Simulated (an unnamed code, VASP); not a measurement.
# Two plane-wave programs on LaFeGe

Contents of INCAR:

```
SYSTEM = LaFeGe
  PREC = Accurate
  ENCUT = 520
  EDIFF = 1E-6
  ISMEAR = -1
  SIGMA = 0.05
  LREAL = .False.
  LASPH = .True.
  NELM = 150
  ALGO = Normal
  ISIF = 2
  LWAVE = .False.
  LCHARG = .False.
  ISPIN = 2
  MAGMOM = 0 0 3
  LORBIT = 11
  LMAXMIX = 6
  GGA = PE
  NBANDS = 28
```

The input KPOINTS:

```
regular mesh
0
Gamma
  7 7 6
  0 0 0
```

POSCAR

```
LaFeGe
1.0
    4.2034055487      0.0000000000      0.0000000000
   -2.1017027744      3.6402559876      0.0000000000
    0.0000000000      0.0000000000      4.2570194823
La Ge Fe
1 1 1
Direct
    0.0000000000      0.0000000000      0.0000000000
    0.6666666667      0.3333333333      0.5000000000
    0.3333333333      0.6666666667      0.5000000000
```

File input.yaml:

```yaml
crystal:
  lattice:
    - [4.2034055487, 0.0, 0.0]
    - [-2.1017027744, 3.6402559876, 0.0]
    - [0.0, 0.0, 4.2570194823]
  atoms:
    - { symbol: La, position: [0.0, 0.0, 0.0] }
    - { symbol: Ge, position: [0.6666666667, 0.3333333333, 0.5] }
    - { symbol: Fe, position: [0.3333333333, 0.6666666667, 0.5], spin: 3.0 }
hamiltonian:
  xc: pbe
  pseudopotentials: { kind: paw }
magnetization:
  spin_polarized: true
kpoints:
  mp_grid: { grid: [7, 7, 6] }
scf:
  occupations: { method: fermi_dirac, width: 0.05 }
output:
  forces: true
  stress: true
  eigenvalues: true
  write_density: true
  write_potential: true
  elf: true
  volumetric_format: npy
```

Alike in both runs: task single point; functional PBE; k mesh 7 × 7 × 6; occupations fermi-dirac, width 0.05 eV; collinear spin.

```csv
,VASP,unnamed code
version,VASP 6.6.1,unnamed code
potentials or method,"VASP PAW PBE potentials, release 64 (La, Ge_d, Fe)",unnamed-code PAW
plane-wave cutoff (eV),520,420
valence electrons in the cell,33,41
```

The unnamed code gave:

- gap on the k mesh at the Fermi level (eV): none
- pressure (GPa): 1.0
- traceless stress, the component that is largest in VASP (GPa): -0.20
- net moment per atom (μB): 0.66
- size of the moment on the site where the two differ most (μB): 2.02

Problem. What did VASP give for the same quantities?

Solution. gap on the k mesh at the Fermi level (eV): none; pressure (GPa): 1.0; traceless stress, the component that is largest in VASP (GPa): -0.25; net moment per atom (μB): 0.66; size of the moment on the site where the two differ most (μB): 2.06.

Site moments also hang on the region over which each program counts them. A gap of «none» marks a metal or a gap that the smearing closes. With one functional, cell and mesh, what is left measures potentials, basis and numerics. VASP's potentials hold 33 valence electrons a cell and the unnamed code's 41, so a difference there can come from the potentials and not from the codes.

Spin-orbit coupling is off throughout.

Cost of the runs:

- unnamed code: 15 s of wall time on 2 threads of an Arm Neoverse V1, started by `dft run input.yaml --threads 2 --pin off --max-ram 5120MiB --backend cpu --events-out ev --progress --plain --runs-dir out`.

Each run was timed once on a shared host, so it is rough. A time includes anything else that the run computed. The unnamed code was a development build.
